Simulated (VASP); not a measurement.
# CmGe3 (Pm-3m) in VASP: single point with PBE

Aim: the single point of CmGe3 with PBE.

Program: VASP 6.6.1. These are calculated values, not measurements. Logs are shortened: lines on timing, memory, paths and dates and some standing lists are left out, and cuts for length are marked.

## Step 1: The cell of the first run

The structure is cubic, space group Pm-3m (No. 221). The conventional cell has a = 4.484 Å, b = 4.484 Å, c = 4.484 Å, α = 90.00°, β = 90.00°, γ = 90.00°. Cm (site symmetry m-3m) has 12 Ge at 3.17 Å within 4.2 Å. Ge (site symmetry 4/mmm) has 4 Cm at 3.17 Å and 8 Ge at 3.17 Å within 4.2 Å.

## Step 2: Single point, PBE, collinear spin

INCAR

```
SYSTEM = CmGe3
  PREC = Accurate
  ENCUT = 520
  EDIFF = 1E-6
  ISMEAR = 0
  SIGMA = 0.05
  LREAL = .FALSE.
  LASPH = .TRUE.
  NELM = 150
  ALGO = Normal
  ISIF = 2
  LWAVE = .FALSE.
  LCHARG = .FALSE.
  ISPIN = 2
  MAGMOM = 7 0 0 0
  LORBIT = 11
  LMAXMIX = 6
  GGA = PE
  NBANDS = 42
```

KPOINTS

```
regular mesh
0
G
  8 8 8
  0 0 0
```

POSCAR

```
CmGe3
1.0
    4.4840588216      0.0000000000      0.0000000000
    0.0000000000      4.4840588216      0.0000000000
    0.0000000000      0.0000000000      4.4840588216
Cm Ge
1 3
Direct
    0.0000000000      0.0000000000      0.0000000000
    0.0000000000      0.5000000000      0.5000000000
    0.5000000000      0.5000000000      0.0000000000
    0.5000000000      0.0000000000      0.5000000000
```

Potentials or basis: VASP PAW PBE potentials, release 64 (Cm, Ge_d).

Started as:

```
$ cat potpaw_PBE.64/Cm/POTCAR potpaw_PBE.64/Ge_d/POTCAR > POTCAR
$ mpirun -np 1 vasp_std > vasp.out
```

OUTCAR:

```text
SYSTEM = CmGe3
   PREC = Accurate
   ENCUT = 520
   EDIFF = 1E-6
   ISMEAR = 0
   LREAL = .FALSE.
   LASPH = .TRUE.
   NELM = 150
   ISIF = 2
   ISPIN = 2
   LORBIT = 11
   GGA = PE

 ion  position               nearest neighbor table
   1  0.000  0.000  0.000-   2 3.17   3 3.17   4 3.17   2 3.17   4 3.17   2 3.17   3 3.17   2 3.17
                             3 3.17   4 3.17   4 3.17   3 3.17
   2  0.000  0.500  0.500-   1 3.17   1 3.17   1 3.17   1 3.17
   3  0.500  0.500  0.000-   1 3.17   1 3.17   1 3.17   1 3.17
   4  0.500  0.000  0.500-   1 3.17   1 3.17   1 3.17   1 3.17

  LATTYP: Found a simple cubic cell.
 ALAT       =     4.4840588216

  Lattice vectors:

 A1 = (   4.4840588216,   0.0000000000,   0.0000000000)
 A2 = (   0.0000000000,   4.4840588216,   0.0000000000)
 A3 = (   0.0000000000,   0.0000000000,   4.4840588216)

Analysis of symmetry for initial positions (statically):
=====================================================================
 Subroutine PRICEL returns:
 Original cell was already a primitive cell.

 Routine SETGRP: Setting up the symmetry group for a
 simple cubic supercell.

 Subroutine GETGRP returns: Found 48 space group operations
 (whereof 48 operations were pure point group operations)
 out of a pool of 48 trial point group operations.

The static configuration has the point symmetry O_h .

Analysis of symmetry for dynamics (positions and initial velocities):
=====================================================================
 Subroutine PRICEL returns:
 Original cell was already a primitive cell.

 Routine SETGRP: Setting up the symmetry group for a
 simple cubic supercell.

 Subroutine GETGRP returns: Found 48 space group operations
 (whereof 48 operations were pure point group operations)
 out of a pool of 48 trial point group operations.

The dynamic configuration has the point symmetry O_h .

Analysis of structural, dynamic, and magnetic symmetry:
=====================================================================
 Subroutine PRICEL returns:
 Original cell was already a primitive cell.

 Routine SETGRP: Setting up the symmetry group for a
 simple cubic supercell.

 Subroutine GETGRP returns: Found 48 space group operations
 (whereof 48 operations were pure point group operations)
 out of a pool of 48 trial point group operations.

The overall configuration has the point symmetry O_h .

 Subroutine INISYM returns: Found 48 space group operations
 (whereof 48 operations are pure point group operations),
 and found     1 'primitive' translations

----------------------------------------------------------------------------------------

                                     Primitive cell

  volume of cell :      90.1600

  direct lattice vectors                    reciprocal lattice vectors
     4.484058822  0.000000000  0.000000000     0.223012240  0.000000000  0.000000000
     0.000000000  4.484058822  0.000000000     0.000000000  0.223012240  0.000000000
     0.000000000  0.000000000  4.484058822     0.000000000  0.000000000  0.223012240

  length of vectors
     4.484058822  4.484058822  4.484058822     0.223012240  0.223012240  0.223012240

  position of ions in fractional coordinates (direct lattice)
     0.000000000  0.000000000  0.000000000
     0.000000000  0.500000000  0.500000000
     0.500000000  0.500000000  0.000000000
     0.500000000  0.000000000  0.500000000

  ion indices of the primitive-cell ions
   primitive index   ion index
                 1           1
                 2           2
                 3           3
                 4           4

----------------------------------------------------------------------------------------

 KPOINTS: regular mesh

Automatic generation of k-mesh.
 Grid dimensions read from file:
 generate k-points for:    8    8    8

 Generating k-lattice:

  Cartesian coordinates                     Fractional coordinates (reciprocal lattice)
     0.027876530  0.000000000  0.000000000     0.125000000  0.000000000  0.000000000
     0.000000000  0.027876530  0.000000000     0.000000000  0.125000000  0.000000000
     0.000000000  0.000000000  0.027876530     0.000000000  0.000000000  0.125000000

  Length of vectors
     0.027876530  0.027876530  0.027876530

  Shift w.r.t. Gamma in fractional coordinates (k-lattice)
     0.000000000  0.000000000  0.000000000

 Subroutine IBZKPT returns following result:
 ===========================================

 Found     35 irreducible k-points:

 Following reciprocal coordinates:
            Coordinates               Weight
  0.000000  0.000000  0.000000      1.000000
  0.125000  0.000000  0.000000      6.000000
  0.250000  0.000000  0.000000      6.000000
  0.375000  0.000000  0.000000      6.000000
  0.500000  0.000000  0.000000      3.000000
  0.125000  0.125000  0.000000     12.000000
[... 16 lines left out ...]
  0.375000  0.375000  0.125000     24.000000
  0.500000  0.375000  0.125000     24.000000
 [... further k-points ...]
   k-points           NKPTS =     35   k-points in BZ     NKDIM =     35   number of bands    NBANDS=     42
   number of dos      NEDOS =    301   number of ions     NIONS =      4
   total plane-waves  NPLWV =  46656
   dimension x,y,z NGX =    36 NGY =   36 NGZ =   36
   dimension x,y,z NGXF=    72 NGYF=   72 NGZF=   72
   ions per type =               1   3
   NGX,Y,Z   is equivalent  to a cutoff of  13.35, 13.35, 13.35 a.u.
   NGXF,Y,Z  is equivalent  to a cutoff of  26.69, 26.69, 26.69 a.u.
 SYSTEM =  CmGe3
   PREC   = accura    normal or accurate (medium, high low for compatibility)
   ISTART =      0    job   : 0-new  1-cont  2-samecut
   ICHARG =      2    charge: 1-file 2-atom 10-const
   ISPIN  =      2    spin polarized calculation?
   LNONCOLLINEAR =      F non collinear calculations
   LSORBIT =      F    spin-orbit coupling
   LASPH  =      T    aspherical Exc in radial PAW
   ENCUT  =  520.0 eV  38.22 Ry    6.18 a.u.   8.34  8.34  8.34*2*pi/ulx,y,z
   NELM   =    150;   NELMIN=  2; NELMDL= -5     # of ELM steps
   EDIFF  = 0.1E-05   stopping-criterion for ELM
   LREAL  =      F    real-space projection
   EDIFFG = 0.1E-04   stopping-criterion for IOM
   NSW    =      0    number of steps for IOM
   IBRION =     -1    ionic relax: 0-MD 1-quasi-New 2-CG
   NFREE  =      0    steps in history (QN), initial steepest desc. (CG)
   ISIF   =      2    stress and relaxation
   ISYM   =      2    0-nonsym 1-usesym 2-fastsym
   POTIM  = 0.5000    time-step for ionic-motion
   TEBEG  =    0.0;   TEEND  =   0.0 temperature during run
   PSTRESS=    0.0 pullay stress
   NELECT =      60.0000    total number of electrons
   NUPDOWN=      -1.0000    fix difference up-down
   EMIN   =  10.00;   EMAX   =-10.00  energy-range for DOS
   EFERMI =   0.00;   METHOD = LEGACY
   ISMEAR =     0;   SIGMA  =   0.05  broadening in eV -4-tet -1-fermi 0-gaus
   EFERMI_NEDOS =   21; number of points for ismear=-14 and -15
   IALGO  =     38    algorithm
   IMIX   =      4    mixing-type and parameters
     AMIX     =   0.40;   BMIX     =  1.00
     AMIX_MAG =   1.60;   BMIX_MAG =  1.00
  volume/ion in A,a.u.               =      22.54       152.11
  Fermi-wavevector in a.u.,A,eV,Ry     =   1.429291  2.700968 27.794966  2.042872
  Thomas-Fermi vector in A             =   2.549260
   LORBIT       =     11    0 simple, 1 ext, 2 COOP (PROOUT), +10 PAW based schemes
   GGA     = PE    functional components
   LHFCALC =     F    Hartree Fock is set to
   AEXX    =    0.0000 exact exchange contribution
   IVDW    =     0    specifies the selected vdW correction
   LEPSILON=     F    determine dielectric tensor
   LRPA    =     F    only Hartree local field effects (RPA)
 spin polarized calculation
 Gauss-broadening in eV      SIGMA  =   0.05
  energy-cutoff  :      520.00
  volume of cell :       90.16
 maximum number of plane-waves:      2469
 NGX is ok and might be reduce to    36
   NGX = 17   NGY = 17   NGZ = 17

 number of electron      59.9999964 magnetization      -0.0618877

 number of electron      59.9999964 magnetization       0.4861704

 Free energy of the ion-electron system (eV)
  ---------------------------------------------------
  ext. energy  EPLUGINS =         0.00000000
  ---------------------------------------------------
  free energy    TOTEN  =       -28.64283990 eV

  energy without entropy =      -28.63347620  energy(sigma->0) =      -28.63815805

 E-fermi :   7.0317     XC(G=0): -11.0131

 val. band max:        7.0284910208   @ k =   0.5000   0.1250   0.1250
 cond. band min:       7.0343465135   @ k =   0.5000   0.2500   0.0000
 fundamental gap:      0.0058554927
 Fermi energy:         7.0317213253

 spin component 1

 k-point     1 :       0.0000    0.0000    0.0000
  band No.  band energies     occupation
      1     -42.6296      1.00000
      2     -17.4610      1.00000
      3     -17.4439      1.00000
      4     -17.4439      1.00000
      5     -17.4439      1.00000
      6     -17.4120      1.00000
[... 1069 lines left out ...]
     41      12.7114      0.00000
     42      14.5565      0.00000

 [... further k-points ...]

 spin component 2

 k-point     1 :       0.0000    0.0000    0.0000
  band No.  band energies     occupation
      1     -42.3176      1.00000
      2     -17.4618      1.00000
      3     -17.4462      1.00000
      4     -17.4462      1.00000
      5     -17.4462      1.00000
      6     -17.4129      1.00000
[... 1069 lines left out ...]
     41      12.7791      0.00000
     42      14.3957      0.00000

 [... further k-points ...]
[... 5 lines left out ...]
  --------------------------------------------------------------------------------------
  -------------------------------------------------------------------------------------
  Total       -5.3422246     -5.3422246     -5.3422246     -0.0000000     -0.0000000      0.0000000
  in kB      -94.9333528    -94.9333528    -94.9333528     -0.0000000     -0.0000000      0.0000000
  external PRESSURE =     -94.9333528 kB  Pullay stress =       0.0000000 kB

 VOLUME and BASIS-vectors are now :
 -----------------------------------------------------------------------------
  energy-cutoff  :      520.00
  volume of cell :       90.16
      direct lattice vectors                 reciprocal lattice vectors
     4.484058822  0.000000000  0.000000000     0.223012240  0.000000000  0.000000000
     0.000000000  4.484058822  0.000000000     0.000000000  0.223012240  0.000000000
     0.000000000  0.000000000  4.484058822     0.000000000  0.000000000  0.223012240

 POSITION                                       TOTAL-FORCE (eV/Angst)
 -----------------------------------------------------------------------------------
      0.00000      0.00000      0.00000         0.000000      0.000000      0.000000
      0.00000      2.24203      2.24203         0.000000      0.000000      0.000000
      2.24203      2.24203      0.00000         0.000000      0.000000      0.000000
      2.24203      0.00000      2.24203         0.000000      0.000000      0.000000
 -----------------------------------------------------------------------------------
    total drift:                                0.000000      0.000000      0.000000

  FREE ENERGIE OF THE ION-ELECTRON SYSTEM (eV)
  ---------------------------------------------------
  free  energy   TOTEN  =       -28.6428399032 eV

  energy  without entropy=      -28.6334762015  energy(sigma->0) =      -28.63815805

 total charge

# of ion       s       p       d       f       tot
--------------------------------------------------
    1        2.140   6.230   0.648   7.260  16.278
    2        1.218   0.953   9.996   0.000  12.167
    3        1.218   0.953   9.996   0.000  12.167
    4        1.218   0.953   9.996   0.000  12.167
--------------------------------------------------
tot          5.795   9.089  30.636   7.260  52.780

 magnetization (x)

# of ion       s       p       d       f       tot
--------------------------------------------------
    1        0.001  -0.016   0.004   0.582   0.572
    2        0.000  -0.014   0.000   0.000  -0.014
    3        0.000  -0.014   0.000   0.000  -0.014
    4        0.000  -0.014   0.000   0.000  -0.014
--------------------------------------------------
tot          0.002  -0.057   0.004   0.582   0.531
```

It took 9.7 min on 1 thread of AMD EPYC 9R45 (Zen 5), shared host; peak memory 0.37 GiB.

What came out:

| Property | Result |
| --- | --- |
| Free energy | -28.6428 eV |
| Pressure | -9.5 GPa |
| Net moment | 0.49 μB per cell |
| Site moments | Cm +0.57; Ge -0.01 μB |
| Valence electrons inside the program's atomic spheres | Cm 16.28; Ge 12.17 |

Caveat: the magnetic or orbital state may not be the lowest; the cell stands under tension; a moment this small can come from the mesh or the smearing; spin-orbit coupling is left out, which moves the levels of the heavy elements.
